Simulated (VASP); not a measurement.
# N in VASP: further runs, part 2 of 2

VASP 6.6.1. The steps go on from the part before.

## Step 4: Electric field gradients, PBE (z stretched by +4 % at fixed volume)

Input file INCAR:

```
PREC = Accurate ; ENCUT = 520
EDIFF = 1E-8 ; ISMEAR = -1
SIGMA = 0.08 ; LREAL = False
LASPH = True ; NELM = 60
ALGO = Normal ; ISIF = 2
LWAVE = False ; LCHARG = False
GGA = PE ; LEFG = True
NBANDS = 12
```

Input file KPOINTS:

```
Automatic mesh
0
Gamma
  13 13 13
```

Input file POSCAR:

```
N
1.0
    0.0000000000      2.0514414928      2.1757507621
    2.0514414928      0.0000000000      2.1757507621
    2.0514414928      2.0514414928      0.0000000000
N
2
Direct
    0.0000000000      0.0000000000      0.0000000000
    0.2500000000      0.2500000000      0.2500000000
```

Potentials or basis: VASP PAW PBE potentials, release 64 (N).

Started as:

```
> cat potpaw_PBE.64/N/POTCAR > POTCAR
> mpirun -np 1 vasp_std > vasp.out
```

OUTCAR:

```text
PREC = Accurate
   ENCUT = 520
   EDIFF = 1E-8
   ISMEAR = -1
   LREAL = False
   LASPH = True
   NELM = 60
   ISIF = 2
   GGA = PE

 ion  position               nearest neighbor table
   1  0.000  0.000  0.000-
   2  0.250  0.250  0.250-

  LATTYP: Found a body centered tetragonal cell.
 ALAT       =     2.9011763815
 C/A-ratio  =     1.4999093305

  Lattice vectors:

 A1 = (  -2.0514414928,   0.0000000000,   2.1757507621)
 A2 = (   2.0514414928,   0.0000000000,   2.1757507621)
 A3 = (   0.0000000000,   2.0514414928,  -2.1757507621)

Analysis of symmetry for initial positions (statically):
=====================================================================
 Subroutine PRICEL returns:
 Original cell was already a primitive cell.

 Routine SETGRP: Setting up the symmetry group for a
 body centered tetragonal supercell.

 Subroutine GETGRP returns: Found 16 space group operations
 (whereof  8 operations were pure point group operations)
 out of a pool of 16 trial point group operations.

The static configuration has the point symmetry D_2d.
 The point group associated with its full space group is D_4h.

Analysis of symmetry for dynamics (positions and initial velocities):
=====================================================================
 Subroutine PRICEL returns:
 Original cell was already a primitive cell.

 Routine SETGRP: Setting up the symmetry group for a
 body centered tetragonal supercell.

 Subroutine GETGRP returns: Found 16 space group operations
 (whereof  8 operations were pure point group operations)
[... 505 lines left out ...]
      2      -8.4850      2.00000
      3      -2.2309      2.00000
      4      -0.8380      2.00000
      5       2.7542      2.00000
      6       6.2774      0.00000
      7       7.1933      0.00000
      8       8.4464      0.00000
      9      17.4213      0.00000
     10      18.9269      0.00000
     11      24.9200      0.00000
     12      25.1652      0.00000

 [... further k-points ...]

------------------------ aborting loop because EDIFF is reached ----------------------------------------

  FORCE on cell =-STRESS in cart. coord.  units (eV):
  Direction    XX          YY          ZZ          XY          YZ          ZX
  --------------------------------------------------------------------------------------
  -------------------------------------------------------------------------------------
  Total       -0.2387391     -0.2387391      0.2677168      0.0000000      0.0000000      0.0000000
  in kB      -20.8870290    -20.8870290     23.4222561      0.0000000      0.0000000      0.0000000
  external PRESSURE =      -6.1172673 kB  Pullay stress =       0.0000000 kB

 VOLUME and BASIS-vectors are now :
 -----------------------------------------------------------------------------
  energy-cutoff  :      520.00
  volume of cell :       18.31
      direct lattice vectors                 reciprocal lattice vectors
     0.000000000  2.051441493  2.175750762    -0.243731055  0.243731055  0.229805734
     2.051441493  0.000000000  2.175750762     0.243731055 -0.243731055  0.229805734
     2.051441493  2.051441493  0.000000000     0.243731055  0.243731055 -0.229805734

 POSITION                                       TOTAL-FORCE (eV/Angst)
 -----------------------------------------------------------------------------------
      0.00000      0.00000      0.00000         0.000000     -0.000000      0.000000
      1.02572      1.02572      1.08788        -0.000000      0.000000     -0.000000
 -----------------------------------------------------------------------------------
    total drift:                               -0.000000      0.000000      0.000000

  FREE ENERGIE OF THE ION-ELECTRON SYSTEM (eV)
  ---------------------------------------------------
  free  energy   TOTEN  =       -10.4252074640 eV

  energy  without entropy=      -10.4103915710  energy(sigma->0) =      -10.41779952

 Electric field gradients (V/A^2)
---------------------------------------------------------------------
 ion       V_xx      V_yy      V_zz      V_xy      V_xz      V_yz
---------------------------------------------------------------------
   1      -8.205    -8.205    16.410    -0.000    -0.000    -0.000
   2      -8.205    -8.205    16.410    -0.000    -0.000    -0.000
---------------------------------------------------------------------

 Electric field gradients after diagonalization (V/A^2)
 (convention: |V_zz| > |V_xx| > |V_yy|)
----------------------------------------------------------------------
 ion       V_xx      V_yy      V_zz     asymmetry (V_yy - V_xx)/ V_zz
----------------------------------------------------------------------
   1      -8.206    -8.205    16.410       0.000
   2      -8.206    -8.205    16.410       0.000
----------------------------------------------------------------------

           NMR quadrupolar parameters

 Cq : quadrupolar parameter    Cq=e*Q*V_zz/h
 eta: asymmetry parameters     (V_yy - V_xx)/ V_zz
 Q  : nuclear electric quadrupole moment in mb (millibarn)
----------------------------------------------------------------------
 ion       Cq(MHz)       eta       Q (mb)
----------------------------------------------------------------------
   1       0.040       0.000       1.000
   2       0.040       0.000       1.000
----------------------------------------------------------------------
```

OSZICAR:

```text
N       E                     dE             d eps       ncg     rms          rms(c)
DAV:   1     0.208375787540E+02    0.20838E+02   -0.54685E+03  4744   0.792E+02
DAV:   2    -0.957240226769E+01   -0.30410E+02   -0.28893E+02  6100   0.164E+02
DAV:   3    -0.104449953287E+02   -0.87259E+00   -0.86669E+00  5372   0.240E+01
DAV:   4    -0.104471671096E+02   -0.21718E-02   -0.21717E-02  5120   0.142E+00
DAV:   5    -0.104471718545E+02   -0.47449E-05   -0.47451E-05  5388   0.644E-02    0.264E+00
DAV:   6    -0.104307666927E+02    0.16405E-01   -0.78171E-03  5020   0.712E-01    0.159E+00
DAV:   7    -0.104251229233E+02    0.56438E-02   -0.10280E-02  5096   0.809E-01    0.161E-01
DAV:   8    -0.104251771315E+02   -0.54208E-04   -0.41702E-04  4868   0.185E-01    0.239E-02
DAV:   9    -0.104252032755E+02   -0.26144E-04   -0.17249E-05  5064   0.382E-02    0.987E-03
DAV:  10    -0.104252072220E+02   -0.39465E-05   -0.61536E-06  4896   0.187E-02    0.168E-03
DAV:  11    -0.104252074174E+02   -0.19542E-06   -0.15266E-07  5264   0.357E-03    0.822E-04
DAV:  12    -0.104252074542E+02   -0.36831E-07   -0.18430E-08  4888   0.123E-03    0.872E-05
DAV:  13    -0.104252074640E+02   -0.97602E-08   -0.58230E-10  2480   0.211E-04
   1 F= -.10425207E+02 E0= -.10417800E+02  d E =-.148159E-01
```

stdout:

```text
POSCAR found type information on POSCAR N
 POSCAR found :  1 types and       2 ions
 scaLAPACK will be used
 LDA part: xc-table for (Slater+PW92), standard interpolation
 POSCAR, INCAR and KPOINTS ok, starting setup
 FFT: planning ... GRIDC
 FFT: planning ... GRID_SOFT
 FFT: planning ... GRID
 WAVECAR not read
 entering main loop
ion   1

ion   2
```

Wall time 50 s (1 thread of Intel Xeon 8259CL, shared host); peak memory 0.15 GiB.

Results:

```
Free energy                             : -10.4252 eV
Pressure                                : -0.6 GPa
Band gap on the k mesh                  : zero (bands 5 and 6 overlap by 1.56 eV)
Largest electric field gradient by atom : N +16.4 V/Å²
```

Electric field gradients, principal values (V/Å²):
| atom | least | middle | greatest (by size) |
| --- | --- | --- | --- |
| 1 N | -8.205 | -8.206 | 16.410 |
| 2 N | -8.205 | -8.206 | 16.410 |

Caveat: without QUAD_EFG the Cq values of the log hold for a quadrupole moment of 1 mb, not for the nuclei.

## Step 5: Overview

| cell | k mesh | gap on the mesh (eV) | pressure (GPa) |
| --- | --- | --- | --- |
| a = 2.959 Å, angles 60.0°, 2 atoms | 10 × 10 × 10 | none | 0.6 |
| a = 2.959 Å, angles 60.0°, 2 atoms | 18 × 18 × 18 | none | 0.4 |
| a = 2.990, b = 2.990, c = 2.901 Å, angles 61.0, 61.0, 58.0°, 2 atoms | 13 × 13 × 13 | none | -0.6 |

Alike in all rows: task electric field gradients; level PBE; potentials or basis VASP PAW PBE potentials, release 64 (N); no spin polarisation; cutoff (eV) 520; smearing fermi-dirac 0.08 eV.

Total energies depend on the potentials used, so only differences within one code and one set of settings carry meaning.
